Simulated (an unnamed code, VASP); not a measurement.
## Li2O in VASP and in the unnamed code

Contents of INCAR:

```
SYSTEM = Li2O
PREC = Accurate
ENCUT = 750
EDIFF = 1E-6
ISMEAR = 0
SIGMA = 0.05
LREAL = .FALSE.
LASPH = .TRUE.
NELM = 120
ALGO = Normal
ISIF = 2
LWAVE = .FALSE.
LCHARG = .FALSE.
NBANDS = 13
GGA_COMPAT = .FALSE.
```

KPOINTS

```
Automatic mesh
0
G
  10 10 10
  0 0 0
```

The input POSCAR:

```
Li2O
1.0
    0.0000000000      2.2842648250      2.2842648250
    2.2842648250      0.0000000000      2.2842648250
    2.2842648250      2.2842648250      0.0000000000
Li O
2 1
Direct
    0.2656226063      0.2343773937      0.2343773937
    0.7656226063      0.7343773937      0.7343773937
   -0.0135534580      0.0135534580      0.0135534580
```

Input for the unnamed code:

```yaml
crystal:
  lattice:
    - [0.0, 2.284264825, 2.284264825]
    - [2.284264825, 0.0, 2.284264825]
    - [2.284264825, 2.284264825, 0.0]
  atoms:
    - { symbol: Li, position: [0.2656226063, 0.2343773937, 0.2343773937] }
    - { symbol: Li, position: [0.7656226063, 0.7343773937, 0.7343773937] }
    - { symbol: O, position: [-0.013553458, 0.013553458, 0.013553458] }
basis:
  ecutwfc: 520.0
kpoints:
  mp_grid: { grid: [10, 10, 10] }
hamiltonian:
  xc: lda
  pseudopotentials: { kind: paw }
scf:
  occupations: { method: gaussian, width: 0.05 }
output:
  forces: true
  stress: true
  eigenvalues: true
  write_density: true
  write_potential: true
  elf: true
  volumetric_format: npy
```

Change from the starting cell: mode 4 frozen in at -0.070 Å, equal normal strain along x, y and z +0.0167.

Alike in both runs: task single point; functional LDA; k mesh 10 × 10 × 10; occupations gaussian, width 0.05 eV; no spin polarisation.

|  | VASP | unnamed code |
| --- | --- | --- |
| version | VASP 6.6.1 | unnamed code |
| potentials or method | VASP PAW LDA potentials, release 64 (Li_sv, O), cutoff 750 eV | scalar-relativistic, plane waves, PAW |
| valence electrons in the cell | 12 | 12 |

```csv
,VASP,unnamed code,unnamed code less VASP
gap on the k mesh at the Fermi level (eV),4.81,4.82,+0.009
least direct gap on the mesh (eV),5.45,5.44,-0.004
pressure (GPa),-3.5,-3.2,+0.30
"traceless stress, the component that is largest in VASP (GPa)",-0.52,-0.50,+0.015
rms of the force components (eV/Å),0.285,0.281,-0.0034
```

LDA's correlation is that of Perdew and Zunger in VASP and of Perdew and Wang (1992) in the unnamed code. Atom by atom the forces differ by 0.003 eV/Å (rms over components).

Run times:

- unnamed code: 6.5 s of wall time on 1 thread of an Arm Neoverse N1, started by `dft run input.yaml --threads 1 --pin off --max-ram 2048MiB --backend cpu --events-out ev --progress --plain --runs-dir out`.

Each time is that of a single run on a shared host, so it is rough. A time includes anything else that the run computed. The unnamed code was a development build.
